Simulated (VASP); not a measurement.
# Al16Zn8O31 (a cell with a defect) in VASP: single point with PBEsol

Aim: the single point of Al16Zn8O31 (a cell with a defect) with PBEsol.

Program: VASP 6.6.1. These are calculated values, not measurements. Logs are shortened: lines on timing, memory, paths and dates and some standing lists are left out, and cuts for length are marked.

## (1) The cell of the first run

The cell holds a defect, 55 atoms: a = 8.091 Å, b = 8.091 Å, c = 8.091 Å, α = 90.00°, β = 90.00°, γ = 90.00°.

## (2) Single point, PBEsol

The input, INCAR:

```
ALGO = Normal
EDIFF = 1E-6
ENCUT = 520
GGA = PS
GGA_COMPAT = F
ISIF = 2
ISMEAR = -1
ISYM = 0
LASPH = T
LCHARG = F
LREAL = Auto
LWAVE = F
NBANDS = 198
NELM = 120
PREC = Accurate
SIGMA = 0.05
```

The input, KPOINTS:

```
Automatic mesh
0
Gamma
  1 1 1
  0.25 0.25 0.25
```

The input, POSCAR:

```
Al16Zn8O31
1.0
    8.0908070000      0.0000000000      0.0000000000
    0.0000000000      8.0908070000      0.0000000000
    0.0000000000      0.0000000000      8.0908070000
Zn Al O
8 16 31
Direct
    0.8725560000      0.3759030000      0.3737090000
    0.3757660000      0.8726200000      0.3737330000
    0.3757960000      0.3759020000      0.8770470000
    0.1264000000      0.1264970000      0.1234720000
    0.8756240000      0.8757080000      0.8737170000
    0.5923010000      0.5924420000      0.1571520000
    0.6262050000      0.1264020000      0.6237450000
    0.1263190000      0.6263030000      0.6237280000
    0.5018790000      0.9961810000      0.9998290000
    0.7511680000      0.2507110000      0.9985520000
    0.7499820000      0.9960330000      0.2478510000
    0.9960930000      0.5019590000      0.9998230000
    0.2505870000      0.7512680000      0.9985520000
    0.0015050000      0.0016010000      0.4977850000
    0.5036760000      0.5037660000      0.5027930000
    0.2525120000      0.2525960000      0.4972100000
    0.2470300000      0.5037440000      0.2460450000
    0.5036230000      0.2470070000      0.2460590000
    0.7512110000      0.7513210000      0.4990140000
    0.2518240000      0.0015960000      0.7481910000
    0.7499200000      0.5019670000      0.7534890000
    0.9959330000      0.7500510000      0.2478570000
    0.0015060000      0.2519110000      0.7481740000
    0.5018690000      0.7500170000      0.7534930000
    0.5140130000      0.0136340000      0.2358430000
    0.7376370000      0.2342020000      0.2347750000
    0.5149930000      0.2341630000      0.0120910000
    0.7371930000      0.0142060000      0.0125960000
    0.0136010000      0.5141020000      0.2358430000
    0.2340790000      0.7377670000      0.2347590000
    0.0140910000      0.7372860000      0.0126030000
    0.2340360000      0.5150990000      0.0120620000
    0.0158070000      0.0158970000      0.7340160000
    0.2387860000      0.2388650000      0.7328560000
    0.0168490000      0.2390170000      0.5108400000
    0.2389390000      0.0169380000      0.5108580000
    0.2701470000      0.2702310000      0.2598130000
    0.4904070000      0.2702110000      0.4795320000
    0.2701230000      0.4905180000      0.4795290000
    0.5139580000      0.5140590000      0.7362420000
    0.7369590000      0.7370690000      0.7354640000
    0.5149890000      0.7377540000      0.5155470000
    0.7376570000      0.5150790000      0.5155490000
    0.7609940000      0.7610730000      0.2633990000
    0.9867320000      0.9868330000      0.2618380000
    0.9874170000      0.7651560000      0.4849190000
    0.7650460000      0.9875150000      0.4849070000
    0.7652610000      0.2649860000      0.7623470000
    0.9864520000      0.4877700000      0.7630850000
    0.9873900000      0.2648170000      0.9846120000
    0.7609800000      0.4866340000      0.9887340000
    0.2648790000      0.7653690000      0.7623520000
    0.4876840000      0.9865380000      0.7631110000
    0.4865140000      0.7610310000      0.9887630000
    0.2647440000      0.9874870000      0.9846180000
```

Potentials or basis: VASP PAW PBE potentials, release 64 (Zn, Al, O).

Started as:

```bash
> cat potpaw_PBE.64/Zn/POTCAR potpaw_PBE.64/Al/POTCAR potpaw_PBE.64/O/POTCAR > POTCAR
> mpirun -np 1 vasp_std > vasp.out
```

OUTCAR:

```text
EDIFF = 1E-6
   ENCUT = 520
   GGA = PS
   ISIF = 2
   ISMEAR = -1
   ISYM = 0
   LASPH = T
   LREAL = Auto
   NELM = 120
   PREC = Accurate

 ion  position               nearest neighbor table
   1  0.873  0.376  0.374-  26 1.94  43 1.94  29 1.95  35 1.95
   2  0.376  0.873  0.374-  30 1.94  42 1.94  25 1.95  36 1.95
   3  0.376  0.376  0.877-  32 1.94  27 1.94  40 1.95  34 1.95
   4  0.126  0.126  0.123-  50 1.94  55 1.94  45 1.95  37 1.98
   5  0.876  0.876  0.874-  41 1.94  31 1.94  28 1.94  33 1.96
   6  0.592  0.592  0.157-  54 2.11  51 2.11  44 2.11  17 2.97  18 2.97  15 2.97
   7  0.626  0.126  0.624-  48 1.94  47 1.95  53 1.95  38 1.98
   8  0.126  0.626  0.624-  52 1.94  46 1.95  49 1.95  39 1.98
   9  0.502  0.996  1.000-  54 1.91  28 1.91  25 1.92  53 1.92  55 1.92  27 1.93  24 2.82  11 2.84
                            13 2.84  18 2.84  20 2.87  10 2.88
  10  0.751  0.251  0.999-  51 1.91  50 1.92  48 1.92  27 1.92  26 1.92  28 1.92  18 2.83  12 2.84
                            21 2.84  23 2.86   9 2.88  11 2.88
  11  0.750  0.996  0.248-  44 1.91  28 1.91  25 1.92  45 1.92  47 1.92  26 1.93  22 2.81  19 2.84
                             9 2.84  18 2.85  14 2.87  10 2.88
  12  0.996  0.502  1.000-  51 1.91  31 1.91  29 1.92  49 1.92  50 1.92  32 1.93  21 2.82  22 2.84
                            10 2.84  17 2.84  23 2.87  13 2.88
  13  0.251  0.751  0.999-  54 1.91  52 1.92  55 1.92  32 1.92  30 1.92  31 1.92  17 2.83   9 2.84
                            24 2.84  20 2.86  12 2.88  22 2.88
  14  0.002  0.002  0.498-  45 1.92  33 1.92  46 1.92  47 1.92  35 1.93  36 1.93  19 2.86  23 2.86
                            20 2.86  11 2.87  22 2.87  16 2.87
  15  0.504  0.504  0.503-  40 1.89  43 1.90  42 1.90  39 1.90  38 1.90  19 2.83  21 2.84  24 2.84
                            16 2.87  17 2.94  18 2.94   6 2.97
  16  0.253  0.253  0.497-  36 1.91  34 1.91  35 1.91  37 1.93  38 1.94  39 1.94  23 2.87  20 2.87
                            14 2.87  18 2.87  17 2.87  15 2.87
  17  0.247  0.504  0.246-  29 1.89  32 1.90  30 1.90  39 1.90  37 1.90  13 2.83  12 2.84  22 2.85
                            16 2.87  18 2.94  15 2.94   6 2.97
  18  0.504  0.247  0.246-  25 1.89  27 1.90  26 1.90  38 1.90  37 1.90  10 2.83   9 2.84  11 2.85
                            16 2.87  17 2.94  15 2.94   6 2.97
[... 41 lines left out ...]
  54  0.487  0.761  0.989-   9 1.91  24 1.91  13 1.91   6 2.11
  55  0.265  0.987  0.985-  13 1.92  20 1.92   9 1.92   4 1.94

IMPORTANT INFORMATION: All symmetrisations will be switched off!
NOSYMM: (Re-)initialisation of all symmetry stuff for point group C_1.

----------------------------------------------------------------------------------------

                                     Primitive cell

  volume of cell :     529.6336

  direct lattice vectors                    reciprocal lattice vectors
     8.090807000  0.000000000  0.000000000     0.123597065  0.000000000  0.000000000
     0.000000000  8.090807000  0.000000000     0.000000000  0.123597065  0.000000000
     0.000000000  0.000000000  8.090807000     0.000000000  0.000000000  0.123597065

  length of vectors
     8.090807000  8.090807000  8.090807000     0.123597065  0.123597065  0.123597065

  position of ions in fractional coordinates (direct lattice)
     0.872556000  0.375903000  0.373709000
     0.375766000  0.872620000  0.373733000
     0.375796000  0.375902000  0.877047000
     0.126400000  0.126497000  0.123472000
     0.875624000  0.875708000  0.873717000
     0.592301000  0.592442000  0.157152000
[... 47 lines left out ...]
     0.486514000  0.761031000  0.988763000
     0.264744000  0.987487000  0.984618000

  ion indices of the primitive-cell ions
   primitive index   ion index
                 1           1
                 2           2
                 3           3
                 4           4
                 5           5
                 6           6
[... 47 lines left out ...]
                54          54
                55          55

----------------------------------------------------------------------------------------

 KPOINTS: Automatic mesh

Automatic generation of k-mesh.
 Grid dimensions read from file:
 generate k-points for:    1    1    1

 Generating k-lattice:

  Cartesian coordinates                     Fractional coordinates (reciprocal lattice)
     0.123597065  0.000000000  0.000000000     1.000000000  0.000000000  0.000000000
     0.000000000  0.123597065  0.000000000     0.000000000  1.000000000  0.000000000
     0.000000000  0.000000000  0.123597065     0.000000000  0.000000000  1.000000000

  Length of vectors
     0.123597065  0.123597065  0.123597065

  Shift w.r.t. Gamma in fractional coordinates (k-lattice)
     0.250000000  0.250000000  0.250000000

 Subroutine IBZKPT returns following result:
 ===========================================

 Found      4 irreducible k-points:

 Following reciprocal coordinates:
            Coordinates               Weight
  0.250000  0.250000  0.250000      2.000000
 -0.250000  0.250000  0.250000      2.000000
 -0.250000 -0.250000  0.250000      2.000000
  0.250000 -0.250000  0.250000      2.000000
   k-points           NKPTS =      4   k-points in BZ     NKDIM =      4   number of bands    NBANDS=    198
   number of dos      NEDOS =    301   number of ions     NIONS =     55
   total plane-waves  NPLWV = 216000
   dimension x,y,z NGX =    60 NGY =   60 NGZ =   60
   dimension x,y,z NGXF=   120 NGYF=  120 NGZF=  120
   ions per type =               8  16  31
   NGX,Y,Z   is equivalent  to a cutoff of  12.33, 12.33, 12.33 a.u.
   NGXF,Y,Z  is equivalent  to a cutoff of  24.66, 24.66, 24.66 a.u.
 SYSTEM =  unknown system
   PREC   = accura    normal or accurate (medium, high low for compatibility)
   ISTART =      0    job   : 0-new  1-cont  2-samecut
   ICHARG =      2    charge: 1-file 2-atom 10-const
   ISPIN  =      1    spin polarized calculation?
   LNONCOLLINEAR =      F non collinear calculations
   LSORBIT =      F    spin-orbit coupling
   LASPH  =      T    aspherical Exc in radial PAW
   ENCUT  =  520.0 eV  38.22 Ry    6.18 a.u.  15.04 15.04 15.04*2*pi/ulx,y,z
   NELM   =    120;   NELMIN=  2; NELMDL= -5     # of ELM steps
   EDIFF  = 0.1E-05   stopping-criterion for ELM
   LREAL  =      T    real-space projection
   EDIFFG = 0.1E-04   stopping-criterion for IOM
   NSW    =      0    number of steps for IOM
   IBRION =     -1    ionic relax: 0-MD 1-quasi-New 2-CG
   NFREE  =      0    steps in history (QN), initial steepest desc. (CG)
   ISIF   =      2    stress and relaxation
   ISYM   =      0    0-nonsym 1-usesym 2-fastsym
   POTIM  = 0.5000    time-step for ionic-motion
   TEBEG  =    0.0;   TEEND  =   0.0 temperature during run
   PSTRESS=    0.0 pullay stress
   NELECT =     330.0000    total number of electrons
   NUPDOWN=      -1.0000    fix difference up-down
   EMIN   =  10.00;   EMAX   =-10.00  energy-range for DOS
   EFERMI =   0.00;   METHOD = LEGACY
   ISMEAR =    -1;   SIGMA  =   0.05  broadening in eV -4-tet -1-fermi 0-gaus
   EFERMI_NEDOS =   21; number of points for ismear=-14 and -15
   IALGO  =     38    algorithm
   IMIX   =      4    mixing-type and parameters
     AMIX     =   0.40;   BMIX     =  1.00
     AMIX_MAG =   1.60;   BMIX_MAG =  1.00
  volume/ion in A,a.u.               =       9.63        64.98
  Fermi-wavevector in a.u.,A,eV,Ry     =   1.398259  2.642326 26.601136  1.955128
  Thomas-Fermi vector in A             =   2.521435
   LORBIT       =      0    0 simple, 1 ext, 2 COOP (PROOUT), +10 PAW based schemes
   GGA     = PS    functional components
   LHFCALC =     F    Hartree Fock is set to
   AEXX    =    0.0000 exact exchange contribution
   IVDW    =     0    specifies the selected vdW correction
   LEPSILON=     F    determine dielectric tensor
   LRPA    =     F    only Hartree local field effects (RPA)
 non-spin polarized calculation
  energy-cutoff  :      520.00
  volume of cell :      529.63
 maximum number of plane-waves:     14300
   NGX = 31   NGY = 31   NGZ = 31

 number of electron     330.0000203 magnetization

 Free energy of the ion-electron system (eV)
  ---------------------------------------------------
  ext. energy  EPLUGINS =         0.00000000
  ---------------------------------------------------
  free energy    TOTEN  =      -384.78954908 eV

  energy without entropy =     -384.78954908  energy(sigma->0) =     -384.78954908

 E-fermi :   6.8301     XC(G=0): -11.6138

 val. band max:        5.6475402611   @ k =  -0.2500  -0.2500   0.2500
 cond. band min:       8.9989141482   @ k =  -0.2500  -0.2500   0.2500
 fundamental gap:      3.3513738871
 Fermi energy:         6.8300653648

 k-point     1 :       0.2500    0.2500    0.2500
  band No.  band energies     occupation
      1     -14.7243      2.00000
      2     -14.3768      2.00000
      3     -14.3720      2.00000
      4     -14.3430      2.00000
      5     -13.9078      2.00000
      6     -13.8758      2.00000
[... 169 lines left out ...]
    176      12.1268      0.00000
    177      12.2111      0.00000

 k-point     2 :      -0.2500    0.2500    0.2500
  band No.  band energies     occupation
      1     -14.7241      2.00000
      2     -14.3769      2.00000
      3     -14.3728      2.00000
      4     -14.3431      2.00000
      5     -13.9067      2.00000
      6     -13.8748      2.00000
[... 169 lines left out ...]
    176      12.1250      0.00000
    177      12.2132      0.00000

 k-point     3 :      -0.2500   -0.2500    0.2500
  band No.  band energies     occupation
      1     -14.7223      2.00000
      2     -14.3733      2.00000
      3     -14.3719      2.00000
      4     -14.3550      2.00000
      5     -13.8765      2.00000
      6     -13.8751      2.00000
[... 169 lines left out ...]
    176      12.1977      0.00000
    177      12.2784      0.00000

 k-point     4 :       0.2500   -0.2500    0.2500
  band No.  band energies     occupation
      1     -14.7241      2.00000
      2     -14.3769      2.00000
      3     -14.3728      2.00000
      4     -14.3432      2.00000
      5     -13.9068      2.00000
      6     -13.8747      2.00000
[... 169 lines left out ...]
    176      12.1250      0.00000
    177      12.2132      0.00000
 [bands above 177 left out]

------------------------ aborting loop because EDIFF is reached ----------------------------------------

  FORCE on cell =-STRESS in cart. coord.  units (eV):
  Direction    XX          YY          ZZ          XY          YZ          ZX
  --------------------------------------------------------------------------------------
  -------------------------------------------------------------------------------------
  Total       -2.0892448     -2.0884143     -2.0804866     -2.3694472      2.5254566      2.5249318
  in kB       -6.3201064     -6.3175941     -6.2936123     -7.1677375      7.6396766      7.6380890
  external PRESSURE =      -6.3104376 kB  Pullay stress =       0.0000000 kB

 VOLUME and BASIS-vectors are now :
 -----------------------------------------------------------------------------
  energy-cutoff  :      520.00
  volume of cell :      529.63
      direct lattice vectors                 reciprocal lattice vectors
     8.090807000  0.000000000  0.000000000     0.123597065  0.000000000  0.000000000
     0.000000000  8.090807000  0.000000000     0.000000000  0.123597065  0.000000000
     0.000000000  0.000000000  8.090807000     0.000000000  0.000000000  0.123597065

 POSITION                                       TOTAL-FORCE (eV/Angst)
 -----------------------------------------------------------------------------------
      7.05968      3.04136      3.02361         0.010293      0.003412      0.011183
      3.04025      7.06020      3.02380         0.005589      0.011085      0.010293
      3.04049      3.04135      7.09602         0.000438     -0.000035     -0.001789
      1.02268      1.02346      0.99899        -0.008345     -0.008915      0.009458
      7.08450      7.08518      7.06908         0.011633      0.013273      0.005168
      4.79219      4.79333      1.27149        -0.015810     -0.017603      0.020130
[... 47 lines left out ...]
      3.93629      6.15735      7.99989        -0.005193      0.001399     -0.000601
      2.14199      7.98957      7.96635         0.051752     -0.027282     -0.031417
 -----------------------------------------------------------------------------------
    total drift:                                0.032981      0.029751     -0.026012

  FREE ENERGIE OF THE ION-ELECTRON SYSTEM (eV)
  ---------------------------------------------------
  free  energy   TOTEN  =      -384.7895490821 eV

  energy  without entropy=     -384.7895490820  energy(sigma->0) =     -384.78954908
```

Run time: 24 min. Hardware: 1 thread of Oxide Virtual Turin-like, shared host; peak memory 0.62 GiB.

What came out:

| Item | Value |
| --- | --- |
| Free energy | -384.7895 eV |
| Pressure | -0.6 GPa |
| Largest force | 0.081 eV/Å |
| Band gap on the k mesh | 3.35 eV |

Forces on the atoms (eV/Å):
```
Zn   0.010  0.003  0.011
Zn   0.006  0.011  0.010
Zn   0.000  0.000 -0.002
Zn  -0.008 -0.009  0.009
Zn   0.012  0.013  0.005
Zn  -0.016 -0.018  0.020
Zn  -0.005 -0.011 -0.011
Zn  -0.011 -0.005 -0.011
Al   0.003 -0.015 -0.006
Al   0.020 -0.006 -0.004
Al  -0.002  0.029 -0.008
Al  -0.013  0.004 -0.005
Al  -0.005  0.021 -0.004
Al   0.008  0.007  0.002
Al  -0.023 -0.023 -0.019
Al   0.005  0.007  0.004
Al   0.005 -0.009  0.031
Al  -0.007  0.012  0.032
Al   0.001  0.000  0.020
Al   0.004  0.002 -0.001
Al   0.008  0.001  0.018
Al   0.029  0.000 -0.007
Al   0.001  0.004  0.001
Al   0.000  0.006  0.019
O    0.031  0.020 -0.047
O   -0.037 -0.033 -0.038
O    0.014 -0.022  0.023
O   -0.048  0.027  0.035
O    0.019  0.031 -0.046
O   -0.031 -0.038 -0.038
O    0.027 -0.048  0.035
O   -0.018  0.015  0.024
O    0.026  0.027 -0.050
O   -0.018 -0.016 -0.021
O    0.024 -0.039  0.032
O   -0.040  0.024  0.031
O    0.036  0.035 -0.007
O   -0.043  0.048 -0.023
O    0.049 -0.045 -0.023
O    0.028  0.027 -0.032
O   -0.022 -0.022 -0.026
O    0.021 -0.034  0.022
O   -0.035  0.022  0.023
O   -0.006 -0.005 -0.021
O   -0.042 -0.043  0.054
O   -0.031  0.043 -0.033
O    0.044 -0.030 -0.031
O    0.010  0.025  0.028
O   -0.003 -0.021  0.029
O   -0.028  0.054 -0.032
O   -0.003 -0.007  0.003
O    0.026  0.010  0.028
O   -0.021 -0.003  0.028
O   -0.005  0.001 -0.001
O    0.052 -0.027 -0.031
```

Caveat: the PAW data sets were made with another functional, which shifts forces and pressure a little.
